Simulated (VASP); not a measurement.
Crystal: ZrN.

```xyz
2
Lattice="0.0000 2.3000 2.3000 2.3000 0.0000 2.3000 2.3000 2.3000 0.0000" Properties=species:S:1:pos:R:3 pbc="T T T"
Zr    2.3000    2.3000    2.3000
N     0.0000    0.0000    0.0000
```

Base run:

- Program: VASP 6.6.1
- Functional: RPBE
- Potentials or basis: VASP PAW PBE potentials, release 64 (Zr_sv, N)
- Cutoff: 600 eV
- k mesh: 11 × 11 × 11
- Occupations: methfessel-paxton, width 0.05 eV
- Spin: no spin polarisation

Its results: band gap on the k mesh zero (an odd number of electrons rules out a gap without spin polarisation); pressure 3.1 GPa.

Q: The run is repeated on the same cell with these changes: functional from RPBE to BLYP. What comes out?

A: Band gap on the k mesh zero (an odd number of electrons rules out a gap without spin polarisation); pressure 8.0 GPa.

Caveats: the cell stands under pressure; the PAW data sets were made with another functional, which shifts forces and pressure a little; an odd number of electrons without spin polarisation forces a metal; a magnetic or distorted state may lie lower.

Wall times with 2 atoms in the input: RPBE single point, 24 s; BLYP single point, 28 s. They ran on one MPI rank of Intel Xeon 8259CL. Launch command: `mpirun -np 1 vasp_std > vasp.out`. Each time covers all that its run computed. The hosts were shared with other jobs, which can slow a run.
